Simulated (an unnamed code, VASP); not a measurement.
One calculation of BN, two programs

INCAR

```
PREC     = Accurate       # precision mode
ENCUT    = 520            # plane-wave cutoff, eV
EDIFF    = 1E-7           # SCF threshold, eV
ISMEAR   = 0              # smearing method
SIGMA    = 0.02           # smearing width, eV
LREAL    = F              # projectors in reciprocal space
LASPH    = T              # aspherical terms in the spheres
NELM     = 120            # most SCF steps
ALGO     = Normal         # electronic algorithm
ISIF     = 2              # what is computed and relaxed
LWAVE    = F              # write WAVECAR
LCHARG   = F              # write CHGCAR
IBRION   = 2              # ionic algorithm
NSW      = 60             # ionic steps
EDIFFG   = -0.002         # ionic threshold
GGA_COMPAT= F            
NELMIN   = 4
```

Contents of KPOINTS:

```
regular mesh
0
Gamma
  9 9 6
```

Contents of POSCAR:

```
BN
1.0
    2.5206271985      0.0000000000      0.0000000000
   -1.2603135993      2.1829271874      0.0000000000
    0.0000000000      0.0000000000      4.2369422297
B N
2 2
Direct
    0.3333333333      0.6666666667     -0.0002237443
    0.6666666667      0.3333333333      0.4997762557
    0.3333333333      0.6666666667      0.3742237443
    0.6666666667      0.3333333333      0.8742237443
```

Input for the unnamed code:

```yaml
crystal:
  lattice:
    - [2.5206271985, 0.0, 0.0]
    - [-1.2603135993, 2.1829271874, 0.0]
    - [0.0, 0.0, 4.2369422297]
  atoms:
    - { symbol: B, position: [0.3333333333, 0.6666666667, -0.0002237443] }
    - { symbol: B, position: [0.6666666667, 0.3333333333, 0.4997762557] }
    - { symbol: "N", position: [0.3333333333, 0.6666666667, 0.3742237443] }
    - { symbol: "N", position: [0.6666666667, 0.3333333333, 0.8742237443] }
basis:
  ecutwfc: 420
kpoints:
  mp_grid: { grid: [9, 9, 6] }
hamiltonian:
  xc: lda
  pseudopotentials: { kind: paw, paw: { folder: soft_1 } }
scf:
  occupations: { method: gaussian, width: 0.02 }
output:
  forces: true
  stress: true
  eigenvalues: true
relax:
  adjacent_minimum: "off"
  f_tol: 0.002
  max_steps: 40
```

Change from the starting cell: strained cell.

Alike in both runs: task relaxation of the atoms; functional LDA; k mesh 9 × 9 × 6; occupations gaussian, width 0.02 eV; no spin polarisation.

|  | VASP | unnamed code |
| --- | --- | --- |
| version | VASP 6.6.1 | unnamed code |
| potentials or method | VASP PAW LDA potentials, release 64 (B, N), cutoff 520 eV | scalar-relativistic, plane waves, PAW |
| valence electrons in the cell | 16 | 16 |

|  | VASP | unnamed code | unnamed code less VASP |
| --- | --- | --- | --- |
| gap on the k mesh at the Fermi level, each at its own relaxed structure (eV) | 4.87 | 4.89 | +0.027 |

LDA's correlation is that of Perdew and Zunger in VASP and of Perdew and Wang (1992) in the unnamed code. The unnamed code's warnings: stress scf threshold loose.

How long it took:

- unnamed code: 0.94 s of wall time on 4 threads of an Intel Xeon Platinum 8259CL (Skylake/Cascade Lake), started by `dft run input.yaml --threads 4 --pin off --max-ram 10240MiB --backend cpu --events-out ev --progress --plain --runs-dir out`.

Each run was timed once on a shared host, so it is rough. The unnamed code's time covers its whole relaxation, of 2 steps. The unnamed code was a development build.
